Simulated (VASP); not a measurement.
Here is a VASP 6.6.1 calculation.

Contents of INCAR:

```
SYSTEM = BeSe2
PREC = Accurate ; ENCUT = 600
EDIFF = 1E-6 ; ISMEAR = 0
SIGMA = 0.2 ; LREAL = .FALSE.
LASPH = .TRUE. ; NELM = 120
ALGO = Normal ; ISIF = 2
LWAVE = .FALSE. ; LCHARG = .TRUE.
GGA = PE ; LELF = .TRUE.
LVHAR = .TRUE. ; NBANDS = 14
GGA_COMPAT = .FALSE.
```

File KPOINTS:

```
Automatic mesh
0
G
  6 6 4
  0 0 0
```

The input POSCAR:

```
BeSe2
1.0
    3.5773904847      0.0000000000      0.0000000000
   -1.7886952423      3.0981110390      0.0000000000
    0.0000000000      0.0000000000      4.6910774898
Be Se
1 2
Direct
    0.0000000000      0.0000000000      0.0000000000
    0.3333333333      0.6666666667      0.2618153321
    0.6666666667      0.3333333333      0.7381846679
```

Potentials or basis: VASP PAW PBE potentials, release 64 (Be, Se).

Command:

```sh
$ cat potpaw_PBE.64/Be/POTCAR potpaw_PBE.64/Se/POTCAR > POTCAR
$ mpirun -np 1 vasp_std > vasp.out
```

Predict the pressure.

0.4 GPa.

Predict the largest force.

0.012 eV/Å.

Forces on the atoms (eV/Å):
```
Be   0.000  0.000  0.000
Se   0.000  0.000 -0.012
Se   0.000  0.000  0.012
```

Timing: the PBE single point behind this (3 atoms in its input) needed 12 s on one MPI rank of AMD EPYC 9R45 (Zen 5). The host was shared with other jobs, which can slow a run.
